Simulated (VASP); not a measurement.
# Mo in VASP: single point with PBE

Aim: the single point of Mo with PBE.

Everything below comes from runs of VASP 6.6.1. Logs are shortened: lines on timing, memory, paths and dates and some standing lists are left out, and cuts for length are marked.

## (1) The cell of the first run

The cell holds a slab with vacuum, 4 atoms: a = 3.216 Å, b = 3.216 Å, c = 26.670 Å, α = 90.00°, β = 90.00°, γ = 90.00°.

## (2) Single point, PBE

File INCAR:

```
SYSTEM = Mo
PREC = Accurate
ENCUT = 400
EDIFF = 1E-6
ISMEAR = 1
SIGMA = 0.1
LREAL = .FALSE.
LASPH = .TRUE.
NELM = 120
ALGO = Normal
ISIF = 2
LWAVE = .FALSE.
LCHARG = .FALSE.
LDIPOL = .TRUE.
IDIPOL = 3
DIPOL = 0.5 0.5 0.677
GGA = PE
NBANDS = 36
GGA_COMPAT = .FALSE.
NELMDL = -8
```

File KPOINTS:

```
Automatic mesh
0
G
  10 10 1
  0 0 0
```

File POSCAR:

```
Mo
1.0
    3.2158941626      0.0000000000      0.0000000000
    0.0000000000      3.2158941626      0.0000000000
    0.0000000000      0.0000000000     26.6698815289
Mo
4
Direct
    0.5000000000      0.5000000000      0.5963293060
    0.0000000000      0.0000000000      0.6444801574
    0.5000000000      0.5000000000      0.7097283483
    0.0000000000      0.0000000000      0.7578035411
```

Potentials or basis: VASP PAW PBE potentials, release 64 (Mo_sv).

The run is started by

```
cat potpaw_PBE.64/Mo_sv/POTCAR > POTCAR
mpirun -np 1 vasp_std > vasp.out
```

OUTCAR:

```text
SYSTEM = Mo
   PREC = Accurate
   ENCUT = 400
   EDIFF = 1E-6
   ISMEAR = 1
   LREAL = .FALSE.
   LASPH = .TRUE.
   NELM = 120
   ISIF = 2
   GGA = PE
   NELMDL = -8

 ion  position               nearest neighbor table
   1  0.500  0.500  0.596-   2 2.61   2 2.61   2 2.61   2 2.61   3 3.02
   2  0.000  0.000  0.644-   1 2.61   1 2.61   1 2.61   1 2.61   3 2.86   3 2.86   3 2.86   3 2.86
                             4 3.02
   3  0.500  0.500  0.710-   4 2.61   4 2.61   4 2.61   4 2.61   2 2.86   2 2.86   2 2.86   2 2.86
                             1 3.02
   4  0.000  0.000  0.758-   3 2.61   3 2.61   3 2.61   3 2.61   2 3.02

  LATTYP: Found a simple tetragonal cell.
 ALAT       =     3.2158941626
 C/A-ratio  =     8.2931465342

  Lattice vectors:

 A1 = (   3.2158941626,   0.0000000000,   0.0000000000)
 A2 = (   0.0000000000,   3.2158941626,   0.0000000000)
 A3 = (   0.0000000000,   0.0000000000,  26.6698815289)

Analysis of symmetry for initial positions (statically):
=====================================================================
 Subroutine PRICEL returns:
 Original cell was already a primitive cell.

 Routine SETGRP: Setting up the symmetry group for a
 simple tetragonal supercell.

 Subroutine GETGRP returns: Found  8 space group operations
 (whereof  8 operations were pure point group operations)
 out of a pool of 16 trial point group operations.

The static configuration has the point symmetry C_4v.

Analysis of symmetry for dynamics (positions and initial velocities):
=====================================================================
 Subroutine PRICEL returns:
 Original cell was already a primitive cell.

 Routine SETGRP: Setting up the symmetry group for a
 simple tetragonal supercell.

 Subroutine GETGRP returns: Found  8 space group operations
 (whereof  8 operations were pure point group operations)
 out of a pool of 16 trial point group operations.

The dynamic configuration has the point symmetry C_4v.

 Subroutine INISYM returns: Found  8 space group operations
 (whereof  8 operations are pure point group operations),
 and found     1 'primitive' translations

----------------------------------------------------------------------------------------

                                     Primitive cell

  volume of cell :     275.8193

  direct lattice vectors                    reciprocal lattice vectors
     3.215894163  0.000000000  0.000000000     0.310955507  0.000000000  0.000000000
     0.000000000  3.215894163  0.000000000     0.000000000  0.310955507  0.000000000
     0.000000000  0.000000000 26.669881529     0.000000000  0.000000000  0.037495480

  length of vectors
     3.215894163  3.215894163 26.669881529     0.310955507  0.310955507  0.037495480

  position of ions in fractional coordinates (direct lattice)
     0.500000000  0.500000000  0.596329306
     0.000000000  0.000000000  0.644480157
     0.500000000  0.500000000  0.709728348
     0.000000000  0.000000000  0.757803541

  ion indices of the primitive-cell ions
   primitive index   ion index
                 1           1
                 2           2
                 3           3
                 4           4

----------------------------------------------------------------------------------------

 KPOINTS: Automatic mesh

Automatic generation of k-mesh.
 Grid dimensions read from file:
 generate k-points for:   10   10    1

 Generating k-lattice:

  Cartesian coordinates                     Fractional coordinates (reciprocal lattice)
     0.031095551  0.000000000  0.000000000     0.100000000  0.000000000  0.000000000
     0.000000000  0.031095551  0.000000000     0.000000000  0.100000000  0.000000000
     0.000000000  0.000000000  0.037495480     0.000000000  0.000000000  1.000000000

  Length of vectors
     0.031095551  0.031095551  0.037495480

  Shift w.r.t. Gamma in fractional coordinates (k-lattice)
     0.000000000  0.000000000  0.000000000

 Subroutine IBZKPT returns following result:
 ===========================================

 Found     21 irreducible k-points:

 Following reciprocal coordinates:
            Coordinates               Weight
  0.000000  0.000000  0.000000      1.000000
  0.100000  0.000000  0.000000      4.000000
  0.200000  0.000000  0.000000      4.000000
  0.300000  0.000000  0.000000      4.000000
  0.400000  0.000000  0.000000      4.000000
  0.500000  0.000000  0.000000      2.000000
[... 13 lines left out ...]
  0.500000  0.400000  0.000000      4.000000
  0.500000  0.500000  0.000000      1.000000
   k-points           NKPTS =     21   k-points in BZ     NKDIM =     21   number of bands    NBANDS=     36
   number of dos      NEDOS =    301   number of ions     NIONS =      4
   total plane-waves  NPLWV = 103680
   dimension x,y,z NGX =    24 NGY =   24 NGZ =  180
   dimension x,y,z NGXF=    48 NGYF=   48 NGZF=  360
   ions per type =               4
   NGX,Y,Z   is equivalent  to a cutoff of  12.41, 12.41, 11.22 a.u.
   NGXF,Y,Z  is equivalent  to a cutoff of  24.81, 24.81, 22.44 a.u.
 SYSTEM =  Mo
   PREC   = accura    normal or accurate (medium, high low for compatibility)
   ISTART =      0    job   : 0-new  1-cont  2-samecut
   ICHARG =      2    charge: 1-file 2-atom 10-const
   ISPIN  =      1    spin polarized calculation?
   LNONCOLLINEAR =      F non collinear calculations
   LSORBIT =      F    spin-orbit coupling
   LASPH  =      T    aspherical Exc in radial PAW
   ENCUT  =  400.0 eV  29.40 Ry    5.42 a.u.   5.24  5.24 43.49*2*pi/ulx,y,z
   NELM   =    120;   NELMIN=  2; NELMDL= -8     # of ELM steps
   EDIFF  = 0.1E-05   stopping-criterion for ELM
   LREAL  =      F    real-space projection
   EDIFFG = 0.1E-04   stopping-criterion for IOM
   NSW    =      0    number of steps for IOM
   IBRION =     -1    ionic relax: 0-MD 1-quasi-New 2-CG
   NFREE  =      0    steps in history (QN), initial steepest desc. (CG)
   ISIF   =      2    stress and relaxation
   ISYM   =      2    0-nonsym 1-usesym 2-fastsym
   POTIM  = 0.5000    time-step for ionic-motion
   TEBEG  =    0.0;   TEEND  =   0.0 temperature during run
   PSTRESS=    0.0 pullay stress
   NELECT =      56.0000    total number of electrons
   NUPDOWN=      -1.0000    fix difference up-down
   EMIN   =  10.00;   EMAX   =-10.00  energy-range for DOS
   EFERMI =   0.00;   METHOD = LEGACY
   ISMEAR =     1;   SIGMA  =   0.10  broadening in eV -4-tet -1-fermi 0-gaus
   EFERMI_NEDOS =   21; number of points for ismear=-14 and -15
   IALGO  =     38    algorithm
   IMIX   =      4    mixing-type and parameters
     AMIX     =   0.40;   BMIX     =  1.00
     AMIX_MAG =   1.60;   BMIX_MAG =  1.00
  volume/ion in A,a.u.               =      68.95       465.33
  Fermi-wavevector in a.u.,A,eV,Ry     =   0.962194  1.818283 12.596509  0.925817
  Thomas-Fermi vector in A             =   2.091632
   LORBIT       =      0    0 simple, 1 ext, 2 COOP (PROOUT), +10 PAW based schemes
   GGA     = PE    functional components
   LHFCALC =     F    Hartree Fock is set to
   AEXX    =    0.0000 exact exchange contribution
   IVDW    =     0    specifies the selected vdW correction
   LEPSILON=     F    determine dielectric tensor
   LRPA    =     F    only Hartree local field effects (RPA)
 non-spin polarized calculation
 Methfessel and Paxton  Order N= 1 SIGMA  =   0.10
  energy-cutoff  :      400.00
  volume of cell :      275.82
 maximum number of plane-waves:      5064
 NGX is ok and might be reduce to    24

 dipolmoment           0.000000      0.000000     -0.000649 electrons x Angstroem

 number of electron      56.0000006 magnetization

 dipolmoment           0.000000      0.000000      0.000144 electrons x Angstroem

 Free energy of the ion-electron system (eV)
  ---------------------------------------------------
  ext. energy  EPLUGINS =         0.00000000
  ---------------------------------------------------
  free energy    TOTEN  =       -39.64428899 eV

  energy without entropy =      -39.64128125  energy(sigma->0) =      -39.64328641

 E-fermi :  -0.1574     XC(G=0):  -3.8916

 val. band max:       -0.1665282437   @ k =   0.5000   0.2000   0.0000
 cond. band min:      -0.1543740608   @ k =   0.0000   0.0000   0.0000
 fundamental gap:      0.0121541829
 Fermi energy:        -0.1573867620

 k-point     1 :       0.0000    0.0000    0.0000
  band No.  band energies     occupation
      1     -61.0483      2.00000
      2     -60.9339      2.00000
      3     -60.5519      2.00000
      4     -60.5373      2.00000
      5     -35.3148      2.00000
      6     -35.3148      2.00000
[... 28 lines left out ...]
     35       1.7889     -0.00000
     36       2.4709      0.00000

 k-point     2 :       0.1000    0.0000    0.0000
  band No.  band energies     occupation
      1     -61.0377      2.00000
      2     -60.9271      2.00000
      3     -60.5567      2.00000
      4     -60.5446      2.00000
      5     -35.3514      2.00000
      6     -35.2913      2.00000
[... 28 lines left out ...]
     35       1.8185     -0.00000
     36       2.1673      0.00000

 k-point     3 :       0.2000    0.0000    0.0000
  band No.  band energies     occupation
      1     -61.0077      2.00000
      2     -60.9088      2.00000
      3     -60.5705      2.00000
      4     -60.5649      2.00000
      5     -35.4266      2.00000
      6     -35.4157      2.00000
[... 28 lines left out ...]
     35       2.0904      0.00000
     36       2.1560      0.00000
[... 625 lines left out ...]
 k-point    20 :       0.5000    0.4000    0.0000
  band No.  band energies     occupation
      1     -60.8660      2.00000
      2     -60.8658      2.00000
      3     -60.6119      2.00000
      4     -60.6107      2.00000
      5     -35.6585      2.00000
      6     -35.6584      2.00000
[... 28 lines left out ...]
     35       2.4592      0.00000
     36       2.4596      0.00000

 k-point    21 :       0.5000    0.5000    0.0000
  band No.  band energies     occupation
      1     -60.8644      2.00000
      2     -60.8642      2.00000
      3     -60.6103      2.00000
      4     -60.6091      2.00000
      5     -35.6898      2.00000
      6     -35.6898      2.00000
[... 28 lines left out ...]
     35       2.5353      0.00000
     36       2.5354      0.00000

------------------------ aborting loop because EDIFF is reached ----------------------------------------

 vacuum level on the upper side and lower side of the slab       (xc-potential included)        -0.007        -0.010

  FORCE on cell =-STRESS in cart. coord.  units (eV):
  Direction    XX          YY          ZZ          XY          YZ          ZX
  --------------------------------------------------------------------------------------
  -------------------------------------------------------------------------------------
  Total       -4.4880548     -4.4880548     -0.2523550      0.0000000      0.0000000      0.0000000
  in kB      -26.0701871    -26.0701871     -1.4658783      0.0000000      0.0000000      0.0000000
  external PRESSURE =     -17.8687508 kB  Pullay stress =       0.0000000 kB

 VOLUME and BASIS-vectors are now :
 -----------------------------------------------------------------------------
  energy-cutoff  :      400.00
  volume of cell :      275.82
      direct lattice vectors                 reciprocal lattice vectors
     3.215894163  0.000000000  0.000000000     0.310955507  0.000000000  0.000000000
     0.000000000  3.215894163  0.000000000     0.000000000  0.310955507  0.000000000
     0.000000000  0.000000000 26.669881529     0.000000000  0.000000000  0.037495480

 POSITION                                       TOTAL-FORCE (eV/Angst)
 -----------------------------------------------------------------------------------
      1.60795      1.60795     15.90403        -0.000000      0.000000     -0.043689
      0.00000      0.00000     17.18821        -0.000000     -0.000000      0.034517
      1.60795      1.60795     18.92837        -0.000000     -0.000000     -0.057235
      0.00000      0.00000     20.21053         0.000000     -0.000000      0.066406
 -----------------------------------------------------------------------------------
    total drift:                                0.000000     -0.000000     -0.000747

  FREE ENERGIE OF THE ION-ELECTRON SYSTEM (eV)
  ---------------------------------------------------
  free  energy   TOTEN  =       -39.6442889858 eV

  energy  without entropy=      -39.6412812457  energy(sigma->0) =      -39.64328641

 vacuum level on the upper side and lower side of the slab         3.723         3.721
```

It took 4.7 min on 1 thread of Intel Xeon (Emerald Rapids), shared host; peak memory 0.36 GiB.

Results:

* Free energy: -39.6443 eV
* Largest force: 0.066 eV/Å
* Band gap on the k mesh: zero (bands 28 and 29 overlap by 1.39 eV)

Forces in eV/Å, atoms in the order of the input:
```
Mo   0.000  0.000 -0.044
Mo   0.000  0.000  0.035
Mo   0.000  0.000 -0.057
Mo   0.000  0.000  0.066
```
